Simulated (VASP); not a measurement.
# MgO (P6_3/mmc) in VASP: notebook

MgO is run at these levels: PBE; tasks: single point.

Program: VASP 6.6.1. These are calculated values, not measurements. Logs are shortened: lines on timing, memory, paths and dates and some standing lists are left out, and cuts for length are marked.

### 1 The cell of the first run

Symmetry: P6_3/mmc, No. 194, hexagonal system. The conventional cell has a = 2.923 Å, b = 2.923 Å, c = 5.092 Å, α = 90.00°, β = 90.00°, γ = 120.00°. Mg (site symmetry -3m) has 6 O at 2.11 Å and 2 Mg at 2.55 Å within 2.8 Å. O (site symmetry -6m2) has 6 Mg at 2.11 Å within 2.8 Å.

### 2 Single point, PBE

INCAR

```
SYSTEM = MgO
PREC = Accurate ; ENCUT = 520
EDIFF = 1E-7 ; ISMEAR = 0
SIGMA = 0.01 ; LREAL = .False.
LASPH = .True. ; NELM = 100
ALGO = Normal ; ISIF = 2
LWAVE = .False. ; LCHARG = .True.
GGA = PE ; LELF = .True.
LVHAR = .True. ; NBANDS = 16
```

KPOINTS

```
Automatic mesh
0
Gamma
  6 6 4
  0 0 0
```

POSCAR

```
MgO
1.0
    2.9230552963      0.0000000000      0.0000000000
   -1.4615276482      2.5314401432      0.0000000000
    0.0000000000      0.0000000000      5.0921016484
Mg O
2 2
Direct
    0.0000000000      0.0000000000      0.0000000000
    0.0000000000      0.0000000000      0.5000000000
    0.3333333333      0.6666666667      0.2500000000
    0.6666666667      0.3333333333      0.7500000000
```

Potentials or basis: VASP PAW PBE potentials, release 64 (Mg, O).

The run is started by

```
> cat potpaw_PBE.64/Mg/POTCAR potpaw_PBE.64/O/POTCAR > POTCAR
> mpirun -np 1 vasp_std > vasp.out
```

OUTCAR:

```text
SYSTEM = MgO
   PREC = Accurate
   ENCUT = 520
   EDIFF = 1E-7
   ISMEAR = 0
   LREAL = .False.
   LASPH = .True.
   NELM = 100
   ISIF = 2
   GGA = PE

 ion  position               nearest neighbor table
   1  0.000  0.000  0.000-   3 2.11   4 2.11   3 2.11   4 2.11   4 2.11   3 2.11   2 2.55   2 2.55

   2  0.000  0.000  0.500-   3 2.11   4 2.11   3 2.11   4 2.11   4 2.11   3 2.11   1 2.55   1 2.55

   3  0.333  0.667  0.250-   1 2.11   2 2.11   1 2.11   2 2.11   1 2.11   2 2.11
   4  0.667  0.333  0.750-   1 2.11   2 2.11   1 2.11   2 2.11   1 2.11   2 2.11

  LATTYP: Found a hexagonal cell.
 ALAT       =     2.9230552963
 C/A-ratio  =     1.7420476632

  Lattice vectors:

 A1 = (   2.9230552963,   0.0000000000,   0.0000000000)
 A2 = (  -1.4615276482,   2.5314401432,   0.0000000000)
 A3 = (   0.0000000000,   0.0000000000,   5.0921016484)

Analysis of symmetry for initial positions (statically):
=====================================================================
 Subroutine PRICEL returns:
 Original cell was already a primitive cell.

 Routine SETGRP: Setting up the symmetry group for a
 hexagonal supercell.

 Subroutine GETGRP returns: Found 24 space group operations
 (whereof 12 operations were pure point group operations)
 out of a pool of 24 trial point group operations.

The static configuration has the point symmetry D_3d.
 The point group associated with its full space group is D_6h.

Analysis of symmetry for dynamics (positions and initial velocities):
=====================================================================
 Subroutine PRICEL returns:
 Original cell was already a primitive cell.

 Routine SETGRP: Setting up the symmetry group for a
 hexagonal supercell.

 Subroutine GETGRP returns: Found 24 space group operations
 (whereof 12 operations were pure point group operations)
 out of a pool of 24 trial point group operations.

The dynamic configuration has the point symmetry D_3d.
 The point group associated with its full space group is D_6h.

 Subroutine INISYM returns: Found 24 space group operations
 (whereof 12 operations are pure point group operations),
 and found     1 'primitive' translations

----------------------------------------------------------------------------------------

                                     Primitive cell

  volume of cell :      37.6792

  direct lattice vectors                    reciprocal lattice vectors
     2.923055296  0.000000000  0.000000000     0.342107794  0.197516027  0.000000000
    -1.461527648  2.531440143  0.000000000     0.000000000  0.395032054  0.000000000
[... 91 lines left out ...]
   ISIF   =      2    stress and relaxation
   ISYM   =      2    0-nonsym 1-usesym 2-fastsym
   POTIM  = 0.5000    time-step for ionic-motion
   TEBEG  =    0.0;   TEEND  =   0.0 temperature during run
   PSTRESS=    0.0 pullay stress
   NELECT =      16.0000    total number of electrons
   NUPDOWN=      -1.0000    fix difference up-down
   EMIN   =  10.00;   EMAX   =-10.00  energy-range for DOS
   EFERMI =   0.00;   METHOD = LEGACY
   ISMEAR =     0;   SIGMA  =   0.01  broadening in eV -4-tet -1-fermi 0-gaus
   EFERMI_NEDOS =   21; number of points for ismear=-14 and -15
   IALGO  =     38    algorithm
   IMIX   =      4    mixing-type and parameters
     AMIX     =   0.40;   BMIX     =  1.00
     AMIX_MAG =   1.60;   BMIX_MAG =  1.00
  volume/ion in A,a.u.               =       9.42        63.57
  Fermi-wavevector in a.u.,A,eV,Ry     =   1.230498  2.325304 20.600925  1.514125
  Thomas-Fermi vector in A             =   2.365344
   LORBIT       =      0    0 simple, 1 ext, 2 COOP (PROOUT), +10 PAW based schemes
   GGA     = PE    functional components
   LHFCALC =     F    Hartree Fock is set to
   AEXX    =    0.0000 exact exchange contribution
   IVDW    =     0    specifies the selected vdW correction
   LEPSILON=     F    determine dielectric tensor
   LRPA    =     F    only Hartree local field effects (RPA)
 non-spin polarized calculation
 Gauss-broadening in eV      SIGMA  =   0.01
  energy-cutoff  :      520.00
  volume of cell :       37.68
 maximum number of plane-waves:      1039
 NGX is ok and might be reduce to    24

 number of electron      15.9999995 magnetization

 Free energy of the ion-electron system (eV)
  ---------------------------------------------------
  ext. energy  EPLUGINS =         0.00000000
  ---------------------------------------------------
  free energy    TOTEN  =       -23.20353187 eV

  energy without entropy =      -23.20353187  energy(sigma->0) =      -23.20353187

 E-fermi :   3.3759     XC(G=0): -11.0248

 val. band max:        3.2978176936   @ k =   0.0000   0.0000   0.0000
 cond. band min:       7.7518007327   @ k =   0.0000   0.0000   0.0000
 fundamental gap:      4.4539830391
 Fermi energy:         3.3758542165

 k-point     1 :       0.0000    0.0000    0.0000
  band No.  band energies     occupation
      1     -14.0835      2.00000
      2     -12.9797      2.00000
      3      -1.6556      2.00000
      4       2.7774      2.00000
      5       2.7774      2.00000
      6       2.7914      2.00000
[... 376 lines left out ...]
      3      -0.2628      2.00000
      4      -0.2628      2.00000
      5       0.2886      2.00000
      6       0.2886      2.00000
[... 8 lines left out ...]
     15      19.1558      0.00000
     16      19.1558      0.00000

------------------------ aborting loop because EDIFF is reached ----------------------------------------

  FORCE on cell =-STRESS in cart. coord.  units (eV):
  Direction    XX          YY          ZZ          XY          YZ          ZX
  --------------------------------------------------------------------------------------
  -------------------------------------------------------------------------------------
  Total        1.1111541      1.1111541      1.3138436     -0.0000000      0.0000000      0.0000000
  in kB       47.2479653     47.2479653     55.8666326     -0.0000000      0.0000000      0.0000000
  external PRESSURE =      50.1208544 kB  Pullay stress =       0.0000000 kB

 VOLUME and BASIS-vectors are now :
 -----------------------------------------------------------------------------
  energy-cutoff  :      520.00
  volume of cell :       37.68
      direct lattice vectors                 reciprocal lattice vectors
     2.923055296  0.000000000  0.000000000     0.342107794  0.197516027  0.000000000
    -1.461527648  2.531440143  0.000000000     0.000000000  0.395032054  0.000000000
     0.000000000  0.000000000  5.092101648     0.000000000  0.000000000  0.196382568

 POSITION                                       TOTAL-FORCE (eV/Angst)
 -----------------------------------------------------------------------------------
      0.00000      0.00000      0.00000         0.000000      0.000000      0.000000
      0.00000      0.00000      2.54605         0.000000      0.000000      0.000000
     -0.00000      1.68763      1.27303        -0.000000     -0.000000      0.000000
      1.46153      0.84381      3.81908         0.000000      0.000000     -0.000000
 -----------------------------------------------------------------------------------
    total drift:                               -0.000000      0.000000     -0.000000

  FREE ENERGIE OF THE ION-ELECTRON SYSTEM (eV)
  ---------------------------------------------------
  free  energy   TOTEN  =       -23.2035318666 eV

  energy  without entropy=      -23.2035318666  energy(sigma->0) =      -23.20353187
```

Wall time 7 s (1 thread of Intel Xeon 6975P-C (Granite Rapids), shared host); peak memory 0.16 GiB.

Results:

| Quantity | Value |
| --- | --- |
| Free energy | -23.2035 eV |
| Pressure | 5.0 GPa |
| Band gap on the k mesh | 4.45 eV |

Levels at points of the mesh, in eV from the valence-band top:
| k point | band 4 | band 5 | band 6 | band 7 | band 8 | band 9 | band 10 | band 11 | band 12 | band 13 |
| --- | --- | --- | --- | --- | --- | --- | --- | --- | --- | --- |
| (0.00, 0.00, 0.00) | -0.52 | -0.52 | -0.51 | 0.00 | 0.00 | 4.45 | 8.13 | 11.75 | 12.98 | 17.00 |
| (0.50, 0.00, 0.00) | -3.54 | -2.66 | -1.59 | -1.24 | -0.72 | 8.47 | 9.58 | 10.33 | 11.72 | 12.25 |
| (0.00, 0.00, 0.50) | -3.10 | -0.27 | -0.27 | -0.27 | -0.27 | 6.90 | 6.90 | 11.94 | 11.94 | 16.62 |
| (0.50, 0.00, 0.50) | -4.39 | -1.54 | -1.54 | -0.99 | -0.99 | 8.69 | 8.69 | 10.92 | 10.92 | 12.95 |

Caveat: the cell stands under pressure.

### 3 Single point, PBE

INCAR

```
PREC = Accurate ; ENCUT = 520
EDIFF = 1E-6 ; ISMEAR = 0
SIGMA = 0.01 ; LREAL = F
LASPH = T ; NELM = 80
ALGO = Normal ; ISIF = 2
LWAVE = F ; LCHARG = T
GGA = PE ; LELF = T
LVHAR = T ; NBANDS = 16
```

KPOINTS

```
regular mesh
0
Gamma
  6 6 4
```

POSCAR is that of step 2.

Potentials or basis: VASP PAW PBE potentials, release 64 (Mg, O).

The run is started by

```
> cat potpaw_PBE.64/Mg/POTCAR potpaw_PBE.64/O/POTCAR > POTCAR
> mpirun -np 1 vasp_std > vasp.out
```

It took 9.1 s on 1 thread of Intel Xeon 6975P-C (Granite Rapids), shared host; peak memory 0.15 GiB.

Results (log left out):

```yaml
Free_energy: -23.2035 eV
Pressure: 5.0 GPa
Band_gap_on_the_k_mesh: 4.45 eV
```

Stress tensor (GPa, compression positive):
```
4.70 0.00 0.00
0.00 4.70 0.00
0.00 0.00 5.57
```

Levels at points of the mesh, in eV from the valence-band top:
```tsv
k point	band 6	band 7	band 8	band 9	band 10	band 11
(0.00, 0.00, 0.00)	-0.51	0.00	0.00	4.45	8.13	11.75
(0.50, 0.00, 0.00)	-1.59	-1.24	-0.72	8.47	9.58	10.33
(0.00, 0.00, 0.50)	-0.27	-0.27	-0.27	6.90	6.90	11.94
(0.50, 0.00, 0.50)	-1.54	-0.99	-0.99	8.69	8.69	10.92
```

Caveat: the cell stands under pressure.
